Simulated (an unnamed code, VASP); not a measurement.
**TiBe3AlB4: VASP beside the unnamed code**

```
CELL_PARAMETERS angstrom
6.00026 0.00000 0.00000
-3.00013 5.19638 0.00000
0.00000 0.00000 4.43040
ATOMIC_POSITIONS crystal
Ti 0.00000 0.00000 0.50000
Be 0.50000 0.00000 0.00000
Be 0.00000 0.50000 0.00000
Be 0.50000 0.50000 0.00000
Al 0.00000 0.00000 0.00000
B 0.33333 0.66667 0.00000
B 0.66667 0.33333 0.00000
B 0.33333 0.66667 0.50000
B 0.66667 0.33333 0.50000
```

Alike in both runs: functional PBE; k mesh 6 × 6 × 10; occupations gaussian, width 0.1 eV; collinear spin.

The unnamed code relaxed the structure, and its values are those at the end. VASP's run is a single point on that final structure, the one shown.

|  | VASP | unnamed code |
| --- | --- | --- |
| version | VASP 6.6.1 | unnamed code |
| potentials or method | VASP PAW PBE potentials, release 64 (Ti_sv, Be, Al, B) | scalar-relativistic, plane waves, PAW |
| plane-wave cutoff (eV) | 600 | 420 |
| valence electrons in the cell | 33 | 33 |

|  | VASP | unnamed code | unnamed code less VASP |
| --- | --- | --- | --- |
| gap on the k mesh at the Fermi level (eV) | none | none | - |
| pressure (GPa) | 0.0 | 0.0 | +0.05 |
| net moment per atom (μB) | 0.25 | 0.25 | -0.001 |
| size of the moment on the site where the two differ most (μB) | 1.42 | 1.14 | -0.275 |

Site moments also hang on the region over which each program counts them. A gap of «none» marks a metal or a gap that the smearing closes. The functional is the same, so the differences come from potentials, cutoffs and numerics.

Run times:

- unnamed code: 134 s of wall time on 1 thread of an Intel Xeon 6985P-C (Granite Rapids), started by `dft run input.yaml --threads 1 --pin off --max-ram 2560MiB --backend cpu --events-out ev --progress --plain --runs-dir out`.

Each run was timed once on a shared host, so it is rough. The unnamed code's time covers its whole relaxation, of 12 steps. The unnamed code was a development build. These times show the scale of the cost.
